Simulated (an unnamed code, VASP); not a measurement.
## InSb in VASP and in the unnamed code

```
CELL_PARAMETERS angstrom
-0.10407 3.27383 3.27383
3.27383 -0.10407 3.27383
3.27383 3.27383 -0.10407
ATOMIC_POSITIONS crystal
In 0.99746 0.99746 0.99746
Sb 0.25254 0.25254 0.25254
```

Change from the starting cell: epitaxial_111 strain +3.0%.

Alike in both runs: task single point; functional r2SCAN; k mesh 6 × 6 × 6; occupations fermi-dirac, width 0.02 eV; no spin polarisation.

|  | VASP | unnamed code |
| --- | --- | --- |
| version | VASP 6.6.1 | unnamed code |
| potentials or method | VASP PAW PBE potentials, release 64 (In_d, Sb_d_GW) | plane waves, PAW |
| plane-wave cutoff (eV) | 550 | 500 |
| valence electrons in the cell | 28 | 28 |

```csv
,VASP,unnamed code,unnamed code less VASP
pressure (GPa),-1.6,-1.6,+0.03
"traceless stress, the component that is largest in VASP (GPa)",0.81,0.81,-0.004
```

VASP's potentials were made for PBE, not for r2SCAN.

Spin-orbit coupling is off throughout.

Cost of the runs:

- unnamed code: 4.6 s of wall time on 2 threads of an AMD EPYC 7R13 (Zen 3), started by `dft run input.yaml --threads 2 --pin off --max-ram 29491MiB --backend cpu --events-out ev --progress --plain --runs-dir out`.

Each time is that of a single run on a host shared with other jobs, which can slow it. A time includes anything else that the run computed. The unnamed code was a development build. These times show the scale of the cost.
